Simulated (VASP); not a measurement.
# Al3GaAs4 (P1) in VASP: single point with PBEsol+D3(BJ)

Aim: the single point of Al3GaAs4 with PBEsol+D3(BJ).

Program: VASP 6.6.1. These are calculated values, not measurements. Logs are shortened: lines on timing, memory, paths and dates and some standing lists are left out, and cuts for length are marked.

### Step 1. The cell of the first run

The typed cell holds 8 atoms: a = 3.989 Å, b = 3.989 Å, c = 13.207 Å, α = 90.00°, β = 90.00°, γ = 120.00°.

### Step 2. Single point, PBEsol+D3(BJ)

INCAR reads:

```
  PREC = Accurate
  ENCUT = 400
  EDIFF = 1E-6
  ISMEAR = -1
  SIGMA = 0.05
  LREAL = F
  LASPH = T
  NELM = 120
  ALGO = Normal
  ISIF = 2
  LWAVE = F
  LCHARG = F
  GGA = PS
  IVDW = 12
  NBANDS = 31
  GGA_COMPAT = F
```

KPOINTS reads:

```
regular mesh
0
Gamma
  4 4 1
```

POSCAR reads:

```
Al3GaAs4
1.0
    3.9889250000      0.0000000000      0.0000000000
   -1.9944630000      3.4545110000      0.0000000000
    0.0000000000      0.0000000000     13.2065470000
Ga Al As
1 3 4
Direct
    0.3484580000      0.6702590000      0.9991760000
    0.3276140000      0.6601430000      0.4994950000
    0.6745840000      0.3479340000      0.2483340000
    0.6646690000      0.3306990000      0.7488240000
    0.3358740000      0.6712450000      0.1823200000
    0.3285520000      0.6711630000      0.6863760000
    0.6646740000      0.3314210000      0.4352770000
    0.6683130000      0.3397180000      0.9364510000
```

Potentials or basis: VASP PAW PBE potentials, release 64 (Ga_d, Al, As).

Started as:

```bash
$ cat potpaw_PBE.64/Ga_d/POTCAR potpaw_PBE.64/Al/POTCAR potpaw_PBE.64/As/POTCAR > POTCAR
$ mpirun -np 1 vasp_std > vasp.out
```

OUTCAR:

```text
PREC = Accurate
   ENCUT = 400
   EDIFF = 1E-6
   ISMEAR = -1
   LREAL = F
   LASPH = T
   NELM = 120
   ISIF = 2
   GGA = PS
   IVDW = 12
 IVDW          = 12

 ion  position               nearest neighbor table
   1  0.348  0.670  0.999-   8 2.39   5 2.42   8 2.46   8 2.49
   2  0.328  0.660  0.499-   7 2.44   7 2.45   6 2.47   7 2.47
   3  0.675  0.348  0.248-   5 2.45   5 2.45   7 2.47   5 2.49
   4  0.665  0.331  0.749-   6 2.42   6 2.44   8 2.48   6 2.48
   5  0.336  0.671  0.182-   1 2.42   3 2.45   3 2.45   3 2.49
   6  0.329  0.671  0.686-   4 2.42   4 2.44   2 2.47   4 2.48
   7  0.665  0.331  0.435-   2 2.44   2 2.45   2 2.47   3 2.47
   8  0.668  0.340  0.936-   1 2.39   1 2.46   4 2.48   1 2.49

  LATTYP: Found a hexagonal cell.
 ALAT       =     3.9889250000
 C/A-ratio  =     3.3108035373

  Lattice vectors:

 A1 = (   3.9889250000,   0.0000000000,   0.0000000000)
 A2 = (  -1.9944630000,   3.4545110000,   0.0000000000)
 A3 = (   0.0000000000,   0.0000000000,  13.2065470000)

Analysis of symmetry for initial positions (statically):
=====================================================================
 Subroutine PRICEL returns:
 Original cell was already a primitive cell.

 Routine SETGRP: Setting up the symmetry group for a
 hexagonal supercell.

 Subroutine GETGRP returns: Found  1 space group operations
 (whereof  1 operations were pure point group operations)
 out of a pool of 24 trial point group operations.

The static configuration has the point symmetry C_1 .

Analysis of symmetry for dynamics (positions and initial velocities):
=====================================================================
 Subroutine PRICEL returns:
 Original cell was already a primitive cell.

 Routine SETGRP: Setting up the symmetry group for a
 hexagonal supercell.

 Subroutine GETGRP returns: Found  1 space group operations
 (whereof  1 operations were pure point group operations)
 out of a pool of 24 trial point group operations.

The dynamic configuration has the point symmetry C_1 .

 Subroutine INISYM returns: Found  1 space group operations
 (whereof  1 operations are pure point group operations),
 and found     1 'primitive' translations

----------------------------------------------------------------------------------------

                                     Primitive cell
[... 91 lines left out ...]
   NSW    =      0    number of steps for IOM
   IBRION =     -1    ionic relax: 0-MD 1-quasi-New 2-CG
   NFREE  =      0    steps in history (QN), initial steepest desc. (CG)
   ISIF   =      2    stress and relaxation
   ISYM   =      2    0-nonsym 1-usesym 2-fastsym
   POTIM  = 0.5000    time-step for ionic-motion
   TEBEG  =    0.0;   TEEND  =   0.0 temperature during run
   PSTRESS=    0.0 pullay stress
   NELECT =      42.0000    total number of electrons
   NUPDOWN=      -1.0000    fix difference up-down
   EMIN   =  10.00;   EMAX   =-10.00  energy-range for DOS
   EFERMI =   0.00;   METHOD = LEGACY
   ISMEAR =    -1;   SIGMA  =   0.05  broadening in eV -4-tet -1-fermi 0-gaus
   EFERMI_NEDOS =   21; number of points for ismear=-14 and -15
   IALGO  =     38    algorithm
   IMIX   =      4    mixing-type and parameters
     AMIX     =   0.40;   BMIX     =  1.00
     AMIX_MAG =   1.60;   BMIX_MAG =  1.00
  volume/ion in A,a.u.               =      22.75       153.51
  Fermi-wavevector in a.u.,A,eV,Ry     =   1.004186  1.897636 13.719963  1.008389
  Thomas-Fermi vector in A             =   2.136785
   LORBIT       =      0    0 simple, 1 ext, 2 COOP (PROOUT), +10 PAW based schemes
   GGA     = PS    functional components
   LHFCALC =     F    Hartree Fock is set to
   AEXX    =    0.0000 exact exchange contribution
   IVDW    =    12    specifies the selected vdW correction
   LEPSILON=     F    determine dielectric tensor
   LRPA    =     F    only Hartree local field effects (RPA)
 non-spin polarized calculation
  energy-cutoff  :      400.00
  volume of cell :      181.98
 maximum number of plane-waves:      3367
 NGX is ok and might be reduce to    28

 number of electron      42.0000012 magnetization

 Free energy of the ion-electron system (eV)
  ---------------------------------------------------
  ext. energy  EPLUGINS =         0.00000000
  ---------------------------------------------------
  free energy    TOTEN  =       -38.91005677 eV

  energy without entropy =      -38.91004923  energy(sigma->0) =      -38.91005300

 E-fermi :   4.5346     XC(G=0):  -9.3087

 val. band max:        4.0399415161   @ k =   0.0000   0.0000   0.0000
 cond. band min:       5.0255855920   @ k =   0.0000   0.0000   0.0000
 fundamental gap:      0.9856440758
 Fermi energy:         4.5346257505

 k-point     1 :       0.0000    0.0000    0.0000
  band No.  band energies     occupation
      1     -10.7414      2.00000
      2     -10.6803      2.00000
      3     -10.6696      2.00000
      4     -10.6125      2.00000
      5     -10.6097      2.00000
      6      -8.3431      2.00000
[... 329 lines left out ...]
     30       9.4328      0.00000
     31       9.5434      0.00000

------------------------ aborting loop because EDIFF is reached ----------------------------------------

 Edisp (eV)   -2.31247

 E8    (eV) :    -1.5258

  FORCE on cell =-STRESS in cart. coord.  units (eV):
  Direction    XX          YY          ZZ          XY          YZ          ZX
  --------------------------------------------------------------------------------------
  -------------------------------------------------------------------------------------
  Total      -1.02317    -1.42849    -2.76176    -0.12107     0.11923    -0.43332
  in kB      -9.00795   -12.57636   -24.31450    -1.06589     1.04973    -3.81494
  external pressure =      -15.30 kB  Pullay stress =        0.00 kB

 VOLUME and BASIS-vectors are now :
 -----------------------------------------------------------------------------
  energy-cutoff  :      400.00
  volume of cell :      181.98
      direct lattice vectors                 reciprocal lattice vectors
     3.988925000  0.000000000  0.000000000     0.250694109  0.144738322  0.000000000
    -1.994463000  3.454511000  0.000000000     0.000000000  0.289476571  0.000000000
     0.000000000  0.000000000 13.206547000     0.000000000  0.000000000  0.075720020

 POSITION                                       TOTAL-FORCE (eV/Angst)
 -----------------------------------------------------------------------------------
      0.05317      2.31542     13.19566        -0.534293      0.115590     -0.171706
     -0.00980      2.28047      6.59660         0.042230      0.152497     -0.041858
      1.99692      1.20194      3.27963        -0.024161     -0.304286     -0.180373
      1.99175      1.14240      9.88938        -0.221152      0.239536      0.124243
      0.00100      2.31882      2.40782         0.033842      0.278581      0.506131
     -0.02804      2.31854      9.06466         0.222110     -0.234523     -0.076073
      1.99033      1.14490      5.74851        -0.041932     -0.104989      0.032608
      1.98830      1.17356     12.36728         0.523356     -0.142406     -0.192971
 -----------------------------------------------------------------------------------
    total drift:                               -0.000113     -0.000174      0.001640

  FREE ENERGIE OF THE ION-ELECTRON SYSTEM (eV)
  ---------------------------------------------------
  free  energy   TOTEN  =       -41.2225257661 eV

  energy  without entropy=      -41.2225182220  energy(sigma->0) =      -41.22252199
```

OSZICAR:

```text
N       E                     dE             d eps       ncg     rms          rms(c)
DAV:   1     0.202691377367E+03    0.20269E+03   -0.14695E+04   627   0.109E+03
DAV:   2    -0.139475211617E+02   -0.21664E+03   -0.20477E+03   683   0.264E+02
DAV:   3    -0.391888901078E+02   -0.25241E+02   -0.24907E+02   782   0.836E+01
DAV:   4    -0.399586200373E+02   -0.76973E+00   -0.76783E+00   785   0.158E+01
DAV:   5    -0.399767695245E+02   -0.18149E-01   -0.18145E-01   795   0.229E+00    0.646E+00
DAV:   6    -0.390955876580E+02    0.88118E+00   -0.11952E+00   825   0.929E+00    0.363E+00
DAV:   7    -0.389162373526E+02    0.17935E+00   -0.79745E-01   754   0.350E+00    0.114E+00
DAV:   8    -0.389093635493E+02    0.68738E-02   -0.72146E-02   768   0.229E+00    0.237E-01
DAV:   9    -0.389097219528E+02   -0.35840E-03   -0.51929E-03   889   0.845E-01    0.106E-01
DAV:  10    -0.389099604765E+02   -0.23852E-03   -0.55099E-04   760   0.132E-01    0.411E-02
DAV:  11    -0.389100559414E+02   -0.95465E-04   -0.12689E-04   802   0.725E-02    0.197E-02
DAV:  12    -0.389100567745E+02   -0.83307E-06   -0.90987E-06   801   0.184E-02
   1 F= -.41222526E+02 E0= -.41222522E+02  d E =-.754412E-05
```

It took 29 s on 1 thread of Intel Xeon 8481C, shared host; peak memory 0.27 GiB.

What came out:

| Item | Value |
| --- | --- |
| Free energy | -41.2225 eV |
| Pressure | -1.5 GPa |
| Largest force | 0.579 eV/Å |
| Band gap on the k mesh | 0.99 eV |
| Dispersion energy per atom | -0.289 eV |

Forces in eV/Å, atoms in the order of the input:
```
Ga  -0.534  0.116 -0.172
Al   0.042  0.152 -0.042
Al  -0.024 -0.304 -0.180
Al  -0.221  0.240  0.124
As   0.034  0.279  0.506
As   0.222 -0.235 -0.076
As  -0.042 -0.105  0.033
As   0.523 -0.142 -0.193
```

Stress tensor (GPa, compression positive):
```
-0.90 -0.11 -0.38
-0.11 -1.26  0.10
-0.38  0.10 -2.43
```

Levels at points of the mesh, in eV from the valence-band top:
```
           k point  band 17  band 18  band 19  band 20  band 21  band 22  band 23  band 24  band 25  band 26
(0.00, 0.00, 0.00)    -0.68    -0.63    -0.36    -0.12     0.00     0.99     1.62     2.08     2.30     3.64
(0.50, 0.00, 0.00)    -2.12    -2.04    -1.97    -1.88    -1.11     1.24     1.52     1.65     2.56     2.82
(0.00, 0.50, 0.00)    -2.12    -2.05    -1.97    -1.89    -1.13     1.28     1.48     1.63     2.56     2.80
(0.50, 0.50, 0.00)    -2.12    -2.03    -1.97    -1.89    -1.09     1.31     1.51     1.65     2.53     2.81
```

Caveat: the k points lie up to 0.48 Å⁻¹ apart; the PAW data sets were made with another functional, which shifts forces and pressure a little.
